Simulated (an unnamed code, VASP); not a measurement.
## Two plane-wave programs on SbS2

```
Sb S
1.0
     4.79425   -2.71874    0.00000
     4.79425    2.71874    0.00000
     0.00000    0.00000    5.29504
Sb S
2 4
Direct
  0.78000 0.22000 0.75000
  0.22000 0.78000 0.25000
  0.89000 0.45000 0.25000
  0.55000 0.11000 0.25000
  0.45000 0.89000 0.75000
  0.11000 0.55000 0.75000
```

Alike in both runs: task relaxation of cell and atoms; functional PBE; k mesh 4 × 4 × 4; occupations gaussian, width 0.1 eV; no spin polarisation.

|  | VASP | unnamed code |
| --- | --- | --- |
| version | VASP 6.6.1 | unnamed code |
| potentials or method | VASP PAW PBE potentials, release 64 (Sb_d_GW, S) | scalar-relativistic, plane waves, PAW |
| plane-wave cutoff (eV) | 500 | 420 |
| valence electrons in the cell | 54 | 54 |

The unnamed code gave:

| Quantity | Value |
| --- | --- |
| gap on the k mesh at the Fermi level, each at its own relaxed structure (eV) | none |
| relaxed volume (Å³/atom) | 21.93 |
| relaxed length of the cell vector where the two differ most in proportion (Å) | 5.636 |

Problem. Estimate VASP's values.

Solution. gap on the k mesh at the Fermi level, each at its own relaxed structure (eV): none; relaxed volume (Å³/atom): 21.09; relaxed length of the cell vector where the two differ most in proportion (Å): 5.557.

A gap of «none» marks a metal or a gap that the smearing closes.

Neither program's run includes spin-orbit coupling.

Run times:

- unnamed code: 118 s of wall time on 1 thread of an Intel Xeon Platinum 8488C (Sapphire Rapids), started by `dft run input.yaml --threads 1 --pin off --max-ram 2560MiB --backend cpu --events-out ev --progress --plain --runs-dir out`.

Each time is that of a single run on a host shared with other jobs, which can slow it. The unnamed code's time covers its whole relaxation, of 23 steps. The unnamed code was a development build. These times show the scale of the cost.
